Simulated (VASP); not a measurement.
Write the native input for VASP 6.6.1 that does the following.

```yaml
Task: single point
Functional: PBE
Potentials_or_basis: VASP PAW PBE potentials, release 64 (Ga_d, Bi_d, P)
Cutoff: 520 eV
k_mesh: 4 × 4 × 4
Occupations: gaussian, width 0.1 eV
Spin: no spin polarisation
Dipole_correction: no
Further_INCAR_settings: ALGO = Normal; EDIFF = 1e-07; NBANDS = 33
```

The structure of GaBiP4 lies in POSCAR:

```
GaBiP4
1.0
    0.0000000000      3.7970472889      3.7970472889
    3.7970472889      0.0000000000      3.7970472889
    3.7970472889      3.7970472889      0.0000000000
Ga Bi P
1 1 4
Direct
    0.2500000000      0.2500000000      0.2500000000
    0.0000000000      0.0000000000      0.0000000000
    0.6257700000      0.1226900000      0.6257700000
    0.6257700000      0.6257700000      0.1226900000
    0.6257700000      0.6257700000      0.6257700000
    0.1226900000      0.6257700000      0.6257700000
```

The input as run:

INCAR

```
SYSTEM = GaBiP4
PREC = Accurate
ENCUT = 520
EDIFF = 1E-7
ISMEAR = 0
SIGMA = 0.1
LREAL = .FALSE.
LASPH = .TRUE.
NELM = 60
ALGO = Normal
ISIF = 2
LWAVE = .FALSE.
LCHARG = .FALSE.
GGA = PE
NBANDS = 33
```

KPOINTS

```
Automatic mesh
0
G
  4 4 4
  0 0 0
```

Potentials or basis: VASP PAW PBE potentials, release 64 (Ga_d, Bi_d, P).

Command:

```console
$ cat potpaw_PBE.64/Ga_d/POTCAR potpaw_PBE.64/Bi_d/POTCAR potpaw_PBE.64/P/POTCAR > POTCAR
$ mpirun -np 1 vasp_std > vasp.out
```

It gave:

The pressure is 0.2 GPa. The largest force is 0.031 eV/Å. The band gap on the k mesh is zero (bands 24 and 25 overlap by 2.14 eV).

Caveat: spin-orbit coupling is left out, which moves the levels of the heavy elements.

Wall time 35 s on 1 thread of Intel Xeon 8259CL, on a shared host, peak memory 0.25 GiB.
